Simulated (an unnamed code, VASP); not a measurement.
# Zn4SiN: VASP beside the unnamed code

```
CELL_PARAMETERS angstrom
3.98687 0.00000 0.00000
0.00000 3.98687 0.00000
0.00000 0.00000 5.60854
ATOMIC_POSITIONS crystal
Zn 0.50000 0.00000 0.76808
Zn 0.00000 0.50000 0.23192
Zn 0.50000 0.00000 0.23192
Zn 0.00000 0.50000 0.76808
Si 0.50000 0.50000 0.50000
N 0.00000 0.00000 0.00000
```

Change from the starting cell: species swapped into the Na4SeS type (P4/mmm, No. 123).

Alike in both runs: functional PBE; k mesh 10 × 10 × 8; occupations gaussian, width 0.1 eV; no spin polarisation.

The unnamed code relaxed the structure, and its values are those at the end. VASP's run is a single point on that final structure, the one shown.

|  | VASP | unnamed code |
| --- | --- | --- |
| version | VASP 6.6.1 | unnamed code |
| potentials or method | VASP PAW PBE potentials, release 64 (Zn, Si, N) | scalar-relativistic, plane waves, PAW |
| plane-wave cutoff (eV) | 520 | 420 |
| valence electrons in the cell | 57 | 57 |

```csv
,VASP,unnamed code,unnamed code less VASP
gap on the k mesh at the Fermi level (eV),none,none,-
pressure (GPa),0.2,0.0,-0.24
rms of the force components (eV/Å),0.004,0.001,-0.0035
```

A gap of «none» marks a metal or a gap that the smearing closes. With one functional, cell and mesh, what is left measures potentials, basis and numerics.

How long it took:

- unnamed code: 89 s of wall time on 1 thread of an Intel Xeon 6975P-C (Granite Rapids), started by `dft run input.yaml --threads 1 --pin off --max-ram 2560MiB --backend cpu --events-out ev --progress --plain --runs-dir out`.

Each time is that of a single run on a host shared with other jobs, which can slow it. The unnamed code's time covers its whole relaxation, of 7 steps. The unnamed code was a development build.
